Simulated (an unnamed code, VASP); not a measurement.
Two plane-wave programs on H5Pt2

```
H Pt
1.0
     3.98764    0.00000    0.00000
     0.00000    3.98764    0.00000
     0.00000    0.00000    4.08210
H Pt
5 2
Direct
  0.75373 0.75373 0.88393
  0.24627 0.24627 0.88393
  0.24627 0.75373 0.88393
  0.75373 0.24627 0.88393
  0.50000 0.50000 0.31386
  0.50000 0.00000 0.12701
  0.00000 0.50000 0.12701
```

Alike in both runs: functional PBE; k mesh 10 × 10 × 10; occupations gaussian, width 0.1 eV; no spin polarisation.

The unnamed code relaxed the structure, and its values are those at the end. VASP's run is a single point on that final structure, the one shown.

|  | VASP | unnamed code |
| --- | --- | --- |
| version | VASP 6.6.1 | unnamed code |
| potentials or method | VASP PAW PBE potentials, release 64 (H, Pt) | scalar-relativistic, plane waves, PAW |
| plane-wave cutoff (eV) | 520 | 420 |
| valence electrons in the cell | 25 | 41 |

```csv
,VASP,unnamed code,unnamed code less VASP
gap on the k mesh at the Fermi level (eV),none,none,-
pressure (GPa),-0.1,0.0,+0.09
rms of the force components (eV/Å),0.015,0.000,-0.0150
```

A gap of «none» marks a metal or a gap that the smearing closes. VASP's potentials hold 25 valence electrons a cell and the unnamed code's 41, so a difference there can come from the potentials and not from the codes.

Spin-orbit coupling is off throughout.

Cost of the runs:

- unnamed code: 190 s of wall time on 1 thread of an Arm Neoverse V2, started by `dft run input.yaml --threads 1 --pin off --max-ram 2560MiB --backend cpu --events-out ev --progress --plain --runs-dir out`.

Each time is that of a single run on a shared host, so it is rough. The unnamed code's time covers its whole relaxation, of 10 steps. The unnamed code was a development build.
